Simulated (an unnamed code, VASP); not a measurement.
Mo: VASP beside the unnamed code

Contents of INCAR:

```
PREC = Accurate
ENCUT = 520
EDIFF = 1E-7
ISMEAR = 0
SIGMA = 0.15
LREAL = F
LASPH = T
NELM = 100
ALGO = Fast
ISIF = 2
LWAVE = F
LCHARG = F
NBANDS = 13
```

The input KPOINTS:

```
regular mesh
0
Gamma
  20 20 20
```

Contents of POSCAR:

```
Mo
1.0
    0.0000000000      1.9545500000      1.9847750000
    1.9545500000      0.0000000000      1.9847750000
    1.9545500000      1.9545500000      0.0000000000
Mo
1
Direct
    0.0000000000      0.0000000000      0.0000000000
```

Input for the unnamed code:

```yaml
crystal:
  lattice:
    - [0.0, 1.95455, 1.984775]
    - [1.95455, 0.0, 1.984775]
    - [1.95455, 1.95455, 0.0]
  atoms:
    - { symbol: Mo, position: [0.0, 0.0, 0.0] }
basis:
  ecutwfc: 420
kpoints:
  mp_grid: { grid: [20, 20, 20] }
hamiltonian:
  xc: lda
scf:
  occupations: { method: gaussian, width: 0.15 }
output:
  forces: true
  stress: true
  eigenvalues: true
```

Change from the starting cell: strain -0.030 along x and y, -0.015 along z, atoms carried along.

Alike in both runs: task single point; functional LDA; k mesh 20 × 20 × 20; occupations gaussian, width 0.15 eV; no spin polarisation.

```csv
,VASP,unnamed code
version,VASP 6.6.1,unnamed code
potentials or method,"VASP PAW LDA potentials, release 64 (Mo_sv)","scalar-relativistic, plane waves, PAW"
plane-wave cutoff (eV),520,420
valence electrons in the cell,14,14
```

```csv
,VASP,unnamed code,unnamed code less VASP
gap on the k mesh at the Fermi level (eV),none,none,-
pressure (GPa),2.6,1.5,-1.10
"traceless stress, the component that is largest in VASP (GPa)",1.92,1.95,+0.026
```

LDA's correlation is that of Perdew and Zunger in VASP and of Perdew and Wang (1992) in the unnamed code. A gap of «none» marks a metal or a gap that the smearing closes.
